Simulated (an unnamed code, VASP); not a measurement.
# Hf2SeS3 in VASP and in the unnamed code

```
Hf Se S
1.0
     6.42794    0.00000    0.00000
    -3.21397    5.56676    0.00000
     0.00000    0.00000    4.07527
Hf Se S
2 1 3
Direct
  0.33333 0.66667 0.50000
  0.66667 0.33333 0.50000
  0.00000 0.00000 0.00000
  0.50000 0.00000 0.50000
  0.00000 0.50000 0.50000
  0.50000 0.50000 0.50000
```

Alike in both runs: task relaxation of cell and atoms; functional PBE; k mesh 3 × 3 × 4; occupations gaussian, width 0.1 eV; no spin polarisation.

|  | VASP | unnamed code |
| --- | --- | --- |
| version | VASP 6.6.1 | unnamed code |
| potentials or method | VASP PAW PBE potentials, release 64 (Hf_pv, Se, S), cutoff 600 eV | scalar-relativistic, plane waves, PAW |
| valence electrons in the cell | 44 | 86 |

The unnamed code gave:

| Property | Result |
| --- | --- |
| gap on the k mesh at the Fermi level, each at its own relaxed structure (eV) | none |
| relaxed volume (Å³/atom) | 33.21 |
| relaxed length of the cell vector where the two differ most in proportion (Å) | 8.182 |

Which values does VASP return?

gap on the k mesh at the Fermi level, each at its own relaxed structure (eV): none; relaxed volume (Å³/atom): 33.12; relaxed length of the cell vector where the two differ most in proportion (Å): 8.170.

A gap of «none» marks a metal or a gap that the smearing closes. VASP's potentials hold 44 valence electrons a cell and the unnamed code's 86, so a difference there can come from the potentials and not from the codes.

The k mesh is coarse, so the values compare programs but aren't converged. Neither program's run includes spin-orbit coupling. Noted on VASP's run: the volume moved by over 15 %.

Cost of the runs:

|  | VASP | unnamed code |
| --- | --- | --- |
| wall time | not given | 71 s |
| run on | 1 core | 1 thread |
| processor | Intel Xeon 8259CL | AMD EPYC 7R43 (Zen 3) |
| launch command | `mpirun -np 1 vasp_std > vasp.out` | `dft run input.yaml --threads 1 --pin off --max-ram 2560MiB --backend cpu --events-out ev --progress --plain --runs-dir out` |

Each run was timed once on a shared host, so it is rough. The unnamed code's time covers its whole relaxation, of 13 steps. The unnamed code was a development build. These times show the scale of the cost.
